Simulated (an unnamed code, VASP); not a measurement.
**Two plane-wave programs on InP**

```
CELL_PARAMETERS angstrom
0.00000 2.91344 2.91344
2.91344 0.00000 2.91344
2.91344 2.91344 0.00000
ATOMIC_POSITIONS crystal
In 0.00000 0.00000 0.00000
P 0.75000 0.75000 0.75000
```

Alike in both runs: functional LDA; k mesh 10 × 10 × 10; occupations gaussian, width 0.02 eV; no spin polarisation.

The unnamed code relaxed the structure, and its values are those at the end. VASP's run is a single point on that final structure, the one shown.

```csv
,VASP,unnamed code
version,VASP 6.6.1,unnamed code
potentials or method,"VASP PAW LDA potentials, release 64 (In_d, P), cutoff 520 eV","scalar-relativistic, plane waves, PAW"
valence electrons in the cell,18,18
```

|  | VASP | unnamed code | unnamed code less VASP |
| --- | --- | --- | --- |
| gap on the k mesh at the Fermi level (eV) | 0.61 | 0.58 | -0.031 |
| least direct gap on the mesh (eV) | 0.61 | 0.58 | -0.031 |
| pressure (GPa) | 0.0 | 0.0 | -0.02 |

LDA's correlation is that of Perdew and Zunger in VASP and of Perdew and Wang (1992) in the unnamed code.

Cost of the runs:

- unnamed code: 6.9 s of wall time on 4 threads of an Intel Xeon Platinum 8375C (Ice Lake), started by `dft run input.yaml --threads 4 --pin off --max-ram 10240MiB --backend cpu --events-out ev --progress --plain --runs-dir out`.

Each run was timed once on a shared host, so it is rough. The unnamed code's time covers its whole relaxation, of 5 steps. The unnamed code was a development build. These times show the scale of the cost.
